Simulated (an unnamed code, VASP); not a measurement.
One calculation of ZnS, two programs

```
Zn S
1.0
     3.78162    0.00000    0.00000
    -1.89081    3.24223    0.00000
     0.00000    0.00000    6.20965
Zn S
2 2
Direct
  0.33333 0.66667 0.00546
  0.66667 0.33333 0.50546
  0.33333 0.66667 0.37954
  0.66667 0.33333 0.87954
```

Change from the starting cell: strain e2 = -0.01, atoms carried along.

Alike in both runs: task single point; functional PBEsol; k mesh 10 × 10 × 6; occupations gaussian, width 0.05 eV; no spin polarisation.

|  | VASP | unnamed code |
| --- | --- | --- |
| version | VASP 6.6.1 | unnamed code |
| potentials or method | VASP PAW PBE potentials, release 64 (Zn, S) | scalar-relativistic, plane waves, PAW |
| plane-wave cutoff (eV) | 520 | 420 |
| valence electrons in the cell | 36 | 36 |

```csv
,VASP,unnamed code,unnamed code less VASP
gap on the k mesh at the Fermi level (eV),2.17,2.17,-0.007
least direct gap on the mesh (eV),2.17,2.17,-0.007
pressure (GPa),1.0,0.8,-0.24
"traceless stress, the component that is largest in VASP (GPa)",0.87,0.87,-0.001
rms of the force components (eV/Å),0.044,0.043,-0.0003
```

VASP's potentials were made for PBE, not for PBEsol. Atom by atom the forces differ by 0.000 eV/Å (rms over components).
